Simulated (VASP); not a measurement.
# CoGe3 (Pm-3m) in VASP: further runs, part 2 of 2

VASP 6.6.1.

## (4) Single point, PBEsol, collinear spin, ferromagnetic start

Contents of INCAR:

```
PREC     = Accurate       # precision mode
ENCUT    = 600            # plane-wave cutoff, eV
EDIFF    = 1E-6           # SCF threshold, eV
ISMEAR   = -1             # smearing method
SIGMA    = 0.05           # smearing width, eV
LREAL    = F              # projectors in reciprocal space
LASPH    = T              # aspherical terms in the spheres
NELM     = 200            # most SCF steps
ALGO     = Normal         # electronic algorithm
ISIF     = 2              # what is computed and relaxed
LWAVE    = F              # write WAVECAR
LCHARG   = T              # write CHGCAR
ISPIN    = 2              # spin polarisation
MAGMOM   = 0 0 0 3.5      # initial moments
LORBIT   = 11             # projections on sites
LMAXMIX  = 4              # l up to which the mixer works
GGA      = PS             # functional
LELF     = T              # ELF
LVHAR    = T            
NBANDS   = 38             # bands
GGA_COMPAT= F
```

Contents of KPOINTS:

```
regular mesh
0
Gamma
  10 10 10
```

Contents of POSCAR:

```
CoGe3
1.0
    3.9257872121      0.0000000000      0.0000000000
    0.0000000000      3.9257872121      0.0000000000
    0.0000000000      0.0000000000      3.9257872121
Ge Co
3 1
Direct
    0.0000000000      0.5000000000      0.5000000000
    0.5000000000      0.0000000000      0.5000000000
    0.5000000000      0.5000000000      0.0000000000
    0.0000000000      0.0000000000      0.0000000000
```

Potentials or basis: VASP PAW PBE potentials, release 64 (Ge_d, Co).

Launch:

```bash
> cat potpaw_PBE.64/Ge_d/POTCAR potpaw_PBE.64/Co/POTCAR > POTCAR
> mpirun -np 1 vasp_std > vasp.out
```

OUTCAR:

```text
PREC = Accurate
   ENCUT = 600
   EDIFF = 1E-6
   ISMEAR = -1
   LREAL = F
   LASPH = T
   NELM = 200
   ISIF = 2
   ISPIN = 2
   LORBIT = 11
   GGA = PS

 ion  position               nearest neighbor table
   1  0.000  0.500  0.500-   2 2.78   3 2.78   4 2.78   3 2.78   4 2.78   2 2.78   4 2.78   4 2.78
                             2 2.78   3 2.78   3 2.78   2 2.78
   2  0.500  0.000  0.500-   1 2.78   3 2.78   4 2.78   3 2.78   4 2.78   1 2.78   3 2.78   3 2.78
                             1 2.78   4 2.78   4 2.78   1 2.78
   3  0.500  0.500  0.000-   1 2.78   2 2.78   4 2.78   1 2.78   2 2.78   2 2.78   4 2.78   2 2.78
                             1 2.78   4 2.78   1 2.78   4 2.78
   4  0.000  0.000  0.000-   1 2.78   2 2.78   3 2.78   1 2.78   2 2.78   1 2.78   3 2.78   1 2.78
                             2 2.78   3 2.78   2 2.78   3 2.78

  LATTYP: Found a simple cubic cell.
 ALAT       =     3.9257872121

  Lattice vectors:

 A1 = (   3.9257872121,   0.0000000000,   0.0000000000)
 A2 = (   0.0000000000,   3.9257872121,   0.0000000000)
 A3 = (   0.0000000000,   0.0000000000,   3.9257872121)

Analysis of symmetry for initial positions (statically):
=====================================================================
 Subroutine PRICEL returns:
 Original cell was already a primitive cell.

 Routine SETGRP: Setting up the symmetry group for a
 simple cubic supercell.

 Subroutine GETGRP returns: Found 48 space group operations
 (whereof 48 operations were pure point group operations)
 out of a pool of 48 trial point group operations.

The static configuration has the point symmetry O_h .

Analysis of symmetry for dynamics (positions and initial velocities):
=====================================================================
 Subroutine PRICEL returns:
 Original cell was already a primitive cell.

 Routine SETGRP: Setting up the symmetry group for a
 simple cubic supercell.

 Subroutine GETGRP returns: Found 48 space group operations
 (whereof 48 operations were pure point group operations)
[... 169 lines left out ...]

 val. band max:        8.5505473346   @ k =   0.0000   0.0000   0.0000
 cond. band min:       8.5568535310   @ k =   0.2000   0.2000   0.2000
 fundamental gap:      0.0063061964
 Fermi energy:         8.5545882376

 spin component 1

 k-point     1 :       0.0000    0.0000    0.0000
  band No.  band energies     occupation
      1     -16.3191      1.00000
      2     -16.3168      1.00000
      3     -16.3168      1.00000
      4     -16.3168      1.00000
      5     -16.1920      1.00000
      6     -16.1920      1.00000
[... 949 lines left out ...]
     36      20.1025      0.00000
     37      20.6136      0.00000

 [... further k-points ...]

 spin component 2

 k-point     1 :       0.0000    0.0000    0.0000
  band No.  band energies     occupation
      1     -16.3142      1.00000
      2     -16.3138      1.00000
      3     -16.3138      1.00000
      4     -16.3138      1.00000
      5     -16.1926      1.00000
      6     -16.1926      1.00000
[... 949 lines left out ...]
     36      20.1719      0.00000
     37      20.6423      0.00000

 [... further k-points ...]

 [bands above 37 left out]

------------------------ aborting loop because EDIFF is reached ----------------------------------------

  FORCE on cell =-STRESS in cart. coord.  units (eV):
  Direction    XX          YY          ZZ          XY          YZ          ZX
  --------------------------------------------------------------------------------------
  -------------------------------------------------------------------------------------
  Total        0.2837137      0.2837137      0.2837137      0.0000000      0.0000000      0.0000000
  in kB        7.5129512      7.5129512      7.5129512      0.0000000      0.0000000      0.0000000
  external PRESSURE =       7.5129512 kB  Pullay stress =       0.0000000 kB

 VOLUME and BASIS-vectors are now :
 -----------------------------------------------------------------------------
  energy-cutoff  :      600.00
  volume of cell :       60.50
      direct lattice vectors                 reciprocal lattice vectors
     3.925787212  0.000000000  0.000000000     0.254725981  0.000000000  0.000000000
     0.000000000  3.925787212  0.000000000     0.000000000  0.254725981  0.000000000
     0.000000000  0.000000000  3.925787212     0.000000000  0.000000000  0.254725981

 POSITION                                       TOTAL-FORCE (eV/Angst)
 -----------------------------------------------------------------------------------
      0.00000      1.96289      1.96289         0.000000      0.000000      0.000000
      1.96289      0.00000      1.96289         0.000000      0.000000      0.000000
      1.96289      1.96289      0.00000         0.000000      0.000000      0.000000
      0.00000      0.00000      0.00000         0.000000      0.000000      0.000000
 -----------------------------------------------------------------------------------
    total drift:                                0.000000     -0.000000     -0.000000

  FREE ENERGIE OF THE ION-ELECTRON SYSTEM (eV)
  ---------------------------------------------------
  free  energy   TOTEN  =       -21.1014195282 eV

  energy  without entropy=      -21.0730284344  energy(sigma->0) =      -21.08722398

 total charge

# of ion       s       p       d       tot
------------------------------------------
    1        1.226   1.020  10.067  12.314
    2        1.226   1.020  10.067  12.314
    3        1.226   1.020  10.067  12.314
    4        0.355   0.280   7.442   8.077
--------------------------------------------------
tot          4.033   3.341  37.645  45.019

 magnetization (x)

# of ion       s       p       d       tot
------------------------------------------
    1        0.009  -0.007  -0.001   0.002
    2        0.009  -0.007  -0.001   0.002
    3        0.009  -0.007  -0.001   0.002
    4        0.004   0.007   0.679   0.690
--------------------------------------------------
tot          0.031  -0.012   0.677   0.696
```

OSZICAR:

```text
N       E                     dE             d eps       ncg     rms          rms(c)
DAV:   1     0.451354927621E+03    0.45135E+03   -0.23836E+04 10980   0.402E+03
DAV:   2     0.610314790907E+02   -0.39032E+03   -0.36776E+03  8512   0.781E+02
DAV:   3    -0.185408912170E+02   -0.79572E+02   -0.76854E+02  8978   0.197E+02
[... 10 lines left out ...]
DAV:  14    -0.211013575227E+02   -0.21454E-04   -0.12678E-04 10352   0.882E-02    0.573E-02
DAV:  15    -0.211013887142E+02   -0.31191E-04   -0.42521E-05  8878   0.538E-02    0.279E-02
DAV:  16    -0.211014065313E+02   -0.17817E-04   -0.36903E-05  9470   0.515E-02    0.195E-02
DAV:  17    -0.211014165270E+02   -0.99957E-05   -0.38418E-05  9122   0.475E-02    0.675E-03
DAV:  18    -0.211014189474E+02   -0.24203E-05   -0.13730E-05  9124   0.213E-02    0.421E-03
DAV:  19    -0.211014195282E+02   -0.58088E-06   -0.28718E-06  6036   0.126E-02
   1 F= -.21101420E+02 E0= -.21087224E+02  d E =-.283911E-01  mag=     0.6853
```

stdout:

```text
POSCAR found type information on POSCAR GeCo
 POSCAR found :  2 types and       4 ions
 scaLAPACK will be used
 -----------------------------------------------------------------------------
|                                                                             |
|                                                                             |
|     You enforced a specific xc type in the INCAR file but a different       |
|     I HOPE YOU KNOW WHAT YOU ARE DOING!                                     |
|                                                                             |
 -----------------------------------------------------------------------------

 LDA part: xc-table for (Slater+PW92), standard interpolation
 POSCAR, INCAR and KPOINTS ok, starting setup
 FFT: planning ... GRIDC
 FFT: planning ... GRID_SOFT
 FFT: planning ... GRID
 WAVECAR not read
 entering main loop
```

It took 6.8 min on 1 thread of Oxide Virtual Turin-like, shared host; peak memory 0.33 GiB.

Results:

```yaml
Free_energy: -21.1014 eV
Pressure: 0.8 GPa
Net_moment: 0.69 μB per cell
Site_moments: Ge +0.00; Co +0.69 μB
Valence_electrons_inside_the_program's_atomic_spheres: Ge 12.31; Co 8.08
```

Caveat: the PAW data sets were made with another functional, which shifts forces and pressure a little.

## (5) Summary

```tsv
task	spin	fixed moment (μB)	cell	cutoff (eV)	smearing	gap on the mesh (eV)	pressure (GPa)	moment (μB)
single point	collinear, ferromagnetic start	1.5	as given	520	gaussian 0.1 eV	-	2.3	1.50
relaxation of cell and atoms	off	-	relaxed	600	gaussian 0.1 eV	none	-0.1	-
single point	collinear, ferromagnetic start	-	as given	600	fermi-dirac 0.05 eV	none	0.8	0.69
```

Alike in all rows: level PBEsol; potentials or basis VASP PAW PBE potentials, release 64 (Ge_d, Co); k mesh 10 × 10 × 10.

Caveats: the PAW data sets were made with another functional, which shifts forces and pressure a little; the total moment is fixed, so each spin has its own Fermi level and the state may be an excited one (at least some runs); an odd number of electrons without spin polarisation forces a metal (at least some runs); a magnetic or distorted state may lie lower (at least some runs).

Total energies depend on the potentials used, so only differences within one code and one set of settings carry meaning.

The gap in the log of VASP goes by the Fermi energy; the results here count the filled bands.